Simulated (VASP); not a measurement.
Wanted: the native input for a VASP 6.6.1 run.

```yaml
Task: single point
Functional: PBE
Potentials_or_basis: VASP PAW PBE potentials, release 64 (Al, N, F)
Cutoff: 600 eV
k_mesh: 10 × 10 × 10
Occupations: gaussian, width 0.1 eV
Spin: collinear spin, ferromagnetic start
Starting_moments: "[0.0, 0.0, 2.0, 0.0, 0.0, 0.0] μB"
Dipole_correction: no
Further_INCAR_settings: ALGO = Normal; EDIFF = 1e-06; NBANDS = 29
```

The structure of Al2NF3 lies in POSCAR:

```
Al2NF3
1.0
    2.5282972277     -4.0019122798      0.0000000000
    2.5282972277      4.0019122798      0.0000000000
    0.0000000000      0.0000000000      3.5828550263
Al N F
2 1 3
Direct
    0.0000000000      0.5000000000      0.5000000000
    0.5000000000      0.0000000000      0.5000000000
    0.5000000000      0.5000000000      0.0000000000
    0.1984016601      0.8015983399      0.0000000000
    0.8015983399      0.1984016601      0.0000000000
    0.0000000000      0.0000000000      0.5000000000
```

The cell was generated, and may not be a known phase.

The input as run:

INCAR

```
PREC     = Accurate       # precision mode
ENCUT    = 600            # plane-wave cutoff, eV
EDIFF    = 1E-6           # SCF threshold, eV
ISMEAR   = 0              # smearing method
SIGMA    = 0.1            # smearing width, eV
LREAL    = False          # projectors in reciprocal space
LASPH    = True           # aspherical terms in the spheres
NELM     = 200            # most SCF steps
ALGO     = Normal         # electronic algorithm
ISIF     = 2              # what is computed and relaxed
LWAVE    = False          # write WAVECAR
LCHARG   = False          # write CHGCAR
ISPIN    = 2              # spin polarisation
MAGMOM   = 0 0 2 0 0 0    # initial moments
LORBIT   = 11             # projections on sites
GGA      = PE             # functional
NBANDS   = 29             # bands
GGA_COMPAT= False        
KPAR     = 4
```

KPOINTS

```
regular mesh
0
Gamma
  10 10 10
```

Potentials or basis: VASP PAW PBE potentials, release 64 (Al, N, F).

Run with:

```console
$ cat potpaw_PBE.64/Al/POTCAR potpaw_PBE.64/N/POTCAR potpaw_PBE.64/F/POTCAR > POTCAR
$ mpirun -np 4 vasp_std > vasp.out
```

It gave:

```yaml
Pressure: -0.3 GPa
Largest_force: 0.009 eV/Å
Band_gap_on_the_k_mesh: zero (filled and empty bands overlap)
Net_moment: 2.03 μB per cell
Site_moments: Al -0.01; N +1.38; F +0.03, +0.02 (each value once) μB
Valence_electrons_inside_the_program's_atomic_spheres: Al 0.63; N 3.34; F 6.08, 6.06 (each value once)
```

It took 5.1 min on 4 MPI ranks on Oxide Virtual Turin-like Processor, on a shared host, peak memory 0.7 GiB a rank.
